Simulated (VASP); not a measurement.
# CoPtO2 (R-3m) in VASP: further runs

Aim: see how the results for CoPtO2 move with the level of theory and the settings. Levels: PBEsol, LDA. Tasks: single point.

All numbers are computed with VASP 6.6.1; they aren't measurements. Logs are shortened: lines on timing, memory, paths and dates and some standing lists are left out, and cuts for length are marked.

## (1) The cell of the first run

It takes space group R-3m (No. 166, trigonal). The conventional cell has a = 2.825 Å, b = 2.825 Å, c = 17.818 Å, α = 90.00°, β = 90.00°, γ = 120.00°. Pt (site symmetry -3m) has 2 O at 2.00 Å within 2.6 Å. Within 2.5 Å of Co (site symmetry -3m) lie 6 O at 1.90 Å. O (site symmetry 3m) has 3 Co at 1.90 Å and 1 Pt at 2.00 Å and 3 O at 2.53 Å within 2.6 Å.

## (2) Single point, PBEsol, collinear spin, ferromagnetic start (10.26 Å³/atom)

Input file INCAR:

```
ALGO     = Normal         # electronic algorithm
EDIFF    = 1E-6           # SCF threshold, eV
ENCUT    = 520            # plane-wave cutoff, eV
GGA      = PS             # functional
ISIF     = 2              # what is computed and relaxed
ISMEAR   = -1             # smearing method
ISPIN    = 2              # spin polarisation
LASPH    = True           # aspherical terms in the spheres
LCHARG   = False          # write CHGCAR
LMAXMIX  = 4              # l up to which the mixer works
LORBIT   = 11             # projections on sites
LREAL    = False          # projectors in reciprocal space
LWAVE    = False          # write WAVECAR
MAGMOM   = 0 2 0 0        # initial moments
NBANDS   = 28             # bands
NELM     = 150            # most SCF steps
PREC     = Accurate       # precision mode
SIGMA    = 0.05           # smearing width, eV
```

Input file KPOINTS:

```
k-points
0
Gamma
  11 11 11
```

Input file POSCAR:

```
CoPtO2
1.0
    1.4122699173      0.8153744169      5.9393891094
   -1.4122699173      0.8153744169      5.9393891094
    0.0000000000     -1.6307488338      5.9393891094
Pt Co O
1 1 2
Direct
    0.0000000000      0.0000000000      0.0000000000
    0.5000000000      0.5000000000      0.5000000000
    0.1122440300      0.1122440300      0.1122440300
    0.8877559700      0.8877559700      0.8877559700
```

Potentials or basis: VASP PAW PBE potentials, release 64 (Pt, Co, O).

Launch:

```
cat potpaw_PBE.64/Pt/POTCAR potpaw_PBE.64/Co/POTCAR potpaw_PBE.64/O/POTCAR > POTCAR
mpirun -np 1 vasp_std > vasp.out
```

OUTCAR:

```text
EDIFF = 1E-6
   ENCUT = 520
   GGA = PS
   ISIF = 2
   ISMEAR = -1
   ISPIN = 2
   LASPH = True
   LORBIT = 11
   LREAL = False
   NELM = 150
   PREC = Accurate

 ion  position               nearest neighbor table
   1  0.000  0.000  0.000-   3 2.00   4 2.00
   2  0.500  0.500  0.500-   3 1.90   4 1.90   3 1.90   3 1.90   4 1.90   4 1.90
   3  0.112  0.112  0.112-   2 1.90   2 1.90   2 1.90   1 2.00
   4  0.888  0.888  0.888-   2 1.90   2 1.90   2 1.90   1 2.00

  LATTYP: Found a trigonal (rhomboedric) cell.
 ALAT       =     6.1591951383
 COS(alpha) =     0.8948480128

  Lattice vectors:

 A1 = (   1.4122699173,   0.8153744169,   5.9393891094)
 A2 = (  -1.4122699173,   0.8153744169,   5.9393891094)
 A3 = (   0.0000000000,  -1.6307488338,   5.9393891094)

Analysis of symmetry for initial positions (statically):
=====================================================================
 Subroutine PRICEL returns:
 Original cell was already a primitive cell.

 Routine SETGRP: Setting up the symmetry group for a
 trigonal (rhombohedral) supercell.

 Subroutine GETGRP returns: Found 12 space group operations
 (whereof 12 operations were pure point group operations)
 out of a pool of 12 trial point group operations.

The static configuration has the point symmetry D_3d.

Analysis of symmetry for dynamics (positions and initial velocities):
=====================================================================
 Subroutine PRICEL returns:
 Original cell was already a primitive cell.

 Routine SETGRP: Setting up the symmetry group for a
 trigonal (rhombohedral) supercell.

 Subroutine GETGRP returns: Found 12 space group operations
 (whereof 12 operations were pure point group operations)
 out of a pool of 12 trial point group operations.

The dynamic configuration has the point symmetry D_3d.

Analysis of structural, dynamic, and magnetic symmetry:
=====================================================================
 Subroutine PRICEL returns:
 Original cell was already a primitive cell.

 Routine SETGRP: Setting up the symmetry group for a
 trigonal (rhombohedral) supercell.

 Subroutine GETGRP returns: Found 12 space group operations
 (whereof 12 operations were pure point group operations)
 out of a pool of 12 trial point group operations.

The overall configuration has the point symmetry D_3d.

 Subroutine INISYM returns: Found 12 space group operations
 (whereof 12 operations are pure point group operations),
 and found     1 'primitive' translations

[... 129 lines left out ...]
 spin polarized calculation
  energy-cutoff  :      520.00
  volume of cell :       41.04
 maximum number of plane-waves:      1120
 NGX is ok and might be reduce to    48

 number of electron      30.9999999 magnetization       0.0004138

 number of electron      30.9999999 magnetization      -0.0001018

 Free energy of the ion-electron system (eV)
  ---------------------------------------------------
  ext. energy  EPLUGINS =         0.00000000
  ---------------------------------------------------
  free energy    TOTEN  =       -28.75749662 eV

  energy without entropy =      -28.75229460  energy(sigma->0) =      -28.75489561

 E-fermi :   8.6131     XC(G=0): -12.9318

 val. band max:        8.5524391959   @ k =  -0.3636  -0.3636   0.0909
 cond. band min:       8.6709312817   @ k =   0.4545   0.4545   0.0000
 fundamental gap:      0.1184920858
 Fermi energy:         8.6131247241

 spin component 1

 k-point     1 :       0.0000    0.0000    0.0000
  band No.  band energies     occupation
      1     -12.9928      1.00000
      2     -11.0527      1.00000
      3      -1.1709      1.00000
      4       1.4794      1.00000
      5       2.0110      1.00000
      6       2.0110      1.00000
[... 709 lines left out ...]
     26      26.1757      0.00000
     27      26.5671      0.00000

 [... further k-points ...]

 spin component 2

 k-point     1 :       0.0000    0.0000    0.0000
  band No.  band energies     occupation
      1     -12.9928      1.00000
      2     -11.0526      1.00000
      3      -1.1708      1.00000
      4       1.4795      1.00000
      5       2.0110      1.00000
      6       2.0110      1.00000
[... 709 lines left out ...]
     26      26.1757      0.00000
     27      26.5671      0.00000

 [... further k-points ...]

 [bands above 27 left out]

------------------------ aborting loop because EDIFF is reached ----------------------------------------

  FORCE on cell =-STRESS in cart. coord.  units (eV):
  Direction    XX          YY          ZZ          XY          YZ          ZX
  --------------------------------------------------------------------------------------
  -------------------------------------------------------------------------------------
  Total       -1.0223369     -1.0223369     -1.4742823      0.0000000     -0.0000000      0.0000000
  in kB      -39.9150607    -39.9150607    -57.5603468      0.0000000     -0.0000000      0.0000000
  external PRESSURE =     -45.7968227 kB  Pullay stress =       0.0000000 kB

 VOLUME and BASIS-vectors are now :
 -----------------------------------------------------------------------------
  energy-cutoff  :      520.00
  volume of cell :       41.04
      direct lattice vectors                 reciprocal lattice vectors
     1.412269917  0.815374417  5.939389109     0.354039971  0.204405072  0.056122495
    -1.412269917  0.815374417  5.939389109    -0.354039971  0.204405072  0.056122495
     0.000000000 -1.630748834  5.939389109     0.000000000 -0.408810145  0.056122495

 POSITION                                       TOTAL-FORCE (eV/Angst)
 -----------------------------------------------------------------------------------
      0.00000      0.00000      0.00000         0.000000     -0.000000      0.000000
      0.00000      0.00000      8.90908        -0.000000     -0.000000      0.000000
      0.00000      0.00000      1.99998         0.000000      0.000000     -0.005555
      0.00000      0.00000     15.81818         0.000000     -0.000000      0.005555
 -----------------------------------------------------------------------------------
    total drift:                                0.000000      0.000000     -0.000000

  FREE ENERGIE OF THE ION-ELECTRON SYSTEM (eV)
  ---------------------------------------------------
  free  energy   TOTEN  =       -28.7574966164 eV

  energy  without entropy=      -28.7522946024  energy(sigma->0) =      -28.75489561

 total charge

# of ion       s       p       d       tot
------------------------------------------
    1        0.646   0.574   8.002   9.221
    2        0.435   0.674   7.373   8.482
    3        1.551   3.435   0.000   4.986
    4        1.551   3.435   0.000   4.986
--------------------------------------------------
tot          4.183   8.117  15.375  27.675

 magnetization (x)

# of ion       s       p       d       tot
------------------------------------------
    1        0.000   0.000   0.000   0.000
    2       -0.000  -0.000  -0.000  -0.000
    3       -0.000   0.000   0.000   0.000
    4       -0.000   0.000   0.000   0.000
--------------------------------------------------
tot          0.000   0.000  -0.000   0.000
```

It took 13 min on 1 thread of Intel Xeon 6975P-C (Granite Rapids), shared host; peak memory 0.6 GiB.

What came out:

```yaml
Free_energy: -28.7575 eV
Pressure: -4.6 GPa
Largest_force: 0.006 eV/Å
Net_moment: 0.00 μB per cell
Valence_electrons_inside_the_program's_atomic_spheres: Pt 9.22; Co 8.48; O 4.99
```

Forces in eV/Å, atoms in the order of the input:
```
Pt   0.000  0.000  0.000
Co   0.000  0.000  0.000
O    0.000  0.000 -0.006
O    0.000  0.000  0.006
```

Stress tensor (GPa, compression positive):
```
-3.99  0.00  0.00
 0.00 -3.99  0.00
 0.00  0.00 -5.76
```

Levels at points of the mesh, in eV from the Fermi level:
Spin up:
```tsv
k point	band 12	band 13	band 14	band 15	band 16	band 17	band 18	band 19	band 20	band 21
(0.00, 0.00, 0.00)	-1.93	-1.93	-1.65	-1.65	-1.51	1.81	1.81	2.69	5.37	8.87
```
Spin down:
```csv
k point,band 12,band 13,band 14,band 15,band 16,band 17,band 18,band 19,band 20,band 21
"(0.00, 0.00, 0.00)",-1.93,-1.93,-1.65,-1.65,-1.51,1.81,1.81,2.69,5.37,8.87
```

Caveat: the cell stands under tension; the moments typed at the start vanished in this run; the PAW data sets were made with another functional, which shifts forces and pressure a little; spin-orbit coupling is left out, which moves the levels of the heavy elements; semilocal functionals often make such compounds metallic where correlation or magnetic order opens a gap, which also shifts bond lengths.

## (3) Single point, LDA, collinear spin, ferromagnetic start (9.85 Å³/atom)

This run uses another cell than the first one, of 9.85 Å³/atom.

Input file INCAR:

```
PREC = Accurate ; ENCUT = 520
EDIFF = 1E-7 ; ISMEAR = -1
SIGMA = 0.05 ; LREAL = F
LASPH = T ; NELM = 150
ALGO = Normal ; ISIF = 2
LWAVE = F ; LCHARG = F
ISPIN = 2 ; MAGMOM = 0 2 0 0
LORBIT = 11 ; LMAXMIX = 4
NBANDS = 28
```

Input file KPOINTS:

```
Automatic mesh
0
Gamma
  11 11 11
```

Input file POSCAR:

```
CoPtO2
1.0
    1.3931828489      0.8043544928      5.8591172543
   -1.3931828489      0.8043544928      5.8591172543
    0.0000000000     -1.6087089856      5.8591172543
Pt Co O
1 1 2
Direct
    0.0000000000      0.0000000000      0.0000000000
    0.5000000000      0.5000000000      0.5000000000
    0.1122440300      0.1122440300      0.1122440300
    0.8877559700      0.8877559700      0.8877559700
```

Potentials or basis: VASP PAW LDA potentials, release 64 (Pt, Co, O).

Launch:

```
cat potpaw_LDA.64/Pt/POTCAR potpaw_LDA.64/Co/POTCAR potpaw_LDA.64/O/POTCAR > POTCAR
mpirun -np 1 vasp_std > vasp.out
```

Run time: 13 min. Hardware: 1 thread of Intel Xeon 6975P-C (Granite Rapids), shared host; peak memory 0.46 GiB.

The run converged. Its results:

| Quantity | Value |
| --- | --- |
| Free energy | -30.9206 eV |
| Pressure | -0.2 GPa |
| Largest force | 0.014 eV/Å |
| Net moment | 0.00 μB per cell |
| Valence electrons inside the program's atomic spheres | Pt 9.34; Co 8.63; O 5.01 |

Forces in eV/Å, atoms in the order of the input:
```
Pt   0.000  0.000  0.000
Co   0.000  0.000  0.000
O    0.000  0.000  0.014
O    0.000  0.000 -0.014
```

Levels at points of the mesh, in eV from the Fermi level:
Spin up:
```tsv
k point	band 13	band 14	band 15	band 16	band 17	band 18	band 19	band 20
(0.00, 0.00, 0.00)	-2.06	-1.77	-1.77	-1.60	1.85	1.85	2.95	5.33
```
Spin down:
```
           k point  band 13  band 14  band 15  band 16  band 17  band 18  band 19  band 20
(0.00, 0.00, 0.00)    -2.06    -1.77    -1.77    -1.60     1.85     1.85     2.95     5.33
```

Caveat: the moments typed at the start vanished in this run; spin-orbit coupling is left out, which moves the levels of the heavy elements; semilocal functionals often make such compounds metallic where correlation or magnetic order opens a gap, which also shifts bond lengths.
